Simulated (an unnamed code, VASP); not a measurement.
**BN: VASP beside the unnamed code**

```
B N
1.0
     0.00000    1.79005    1.79005
     1.79005    0.00000    1.79005
     1.79005    1.79005    0.00000
B N
1 1
Direct
  0.00000 0.00000 0.00000
  0.25000 0.25000 0.25000
```

Alike in both runs: functional LDA; k mesh 10 × 10 × 10; occupations gaussian, width 0.1 eV; no spin polarisation.

The unnamed code relaxed the structure, and its values are those at the end. VASP's run is a single point on that final structure, the one shown.

|  | VASP | unnamed code |
| --- | --- | --- |
| version | VASP 6.6.1 | unnamed code |
| potentials or method | VASP PAW LDA potentials, release 64 (B_h, N_h) | scalar-relativistic, plane waves, PAW |
| plane-wave cutoff (eV) | 1330 | 420 |
| valence electrons in the cell | 8 | 8 |

|  | VASP | unnamed code | unnamed code less VASP |
| --- | --- | --- | --- |
| gap on the k mesh at the Fermi level (eV) | 4.38 | 4.39 | +0.007 |
| least direct gap on the mesh (eV) | 8.82 | 8.83 | +0.002 |
| pressure (GPa) | 0.9 | -0.1 | -0.95 |

The unnamed code warns that its potentials were made for another functional, while VASP's fit it. LDA's correlation is that of Perdew and Zunger in VASP and of Perdew and Wang (1992) in the unnamed code.

Time and hardware:

|  | VASP | unnamed code |
| --- | --- | --- |
| wall time | not given | 1.3 s |
| run on | 1 core | 2 threads |
| processor | AMD EPYC 7R13 (Zen 3) | AMD EPYC 7R13 (Zen 3) |
| launch command | `mpirun -np 1 vasp_std > vasp.out` | `dft run input.yaml --threads 2 --pin off --max-ram 32768MiB --backend cpu --events-out ev --progress --plain --runs-dir out` |

Each time is that of a single run on a shared host, so it is rough. The unnamed code's time covers its whole relaxation, of 4 steps. The unnamed code was a development build. These times show the scale of the cost.
